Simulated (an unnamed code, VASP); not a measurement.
One calculation of SnO2, two programs

```
Sn O
1.0
     3.08991    0.00000    0.00000
    -1.54495    2.67594    0.00000
     0.00000    0.00000   22.42146
Sn O
2 4
Direct
  0.00000 0.00000 0.25558
  0.16667 0.66667 0.48574
  0.33333 0.66667 0.31045
  0.33333 0.66667 0.20070
  0.50000 0.33333 0.54062
  0.50000 0.33333 0.43087
```

Alike in both runs: task single point; functional PBE; dispersion D3(BJ); k mesh 9 × 9 × 1; occupations gaussian, width 0.05 eV; no spin polarisation.

```csv
,VASP,unnamed code
version,VASP 6.6.1,unnamed code
potentials or method,"VASP PAW PBE potentials, release 64 (Sn_d, O)","scalar-relativistic, plane waves, PAW"
plane-wave cutoff (eV),520,420
valence electrons in the cell,52,52
```

|  | VASP | unnamed code | unnamed code less VASP |
| --- | --- | --- | --- |
| gap on the k mesh at the Fermi level (eV) | 0.40 | 0.43 | +0.031 |
| least direct gap on the mesh (eV) | 0.94 | 0.97 | +0.031 |
| rms of the force components (eV/Å) | 0.031 | 0.023 | -0.0079 |

Time and hardware:

- unnamed code: 35 s of wall time on 1 thread of an AMD EPYC 7R43 (Zen 3), started by `dft run input.yaml --threads 1 --pin off --max-ram 3072MiB --backend cpu --events-out ev --progress --plain --runs-dir out`.

Each run was timed once on a host shared with other jobs, which can slow it. A run may also have computed things that aren't shown. The unnamed code was a development build.
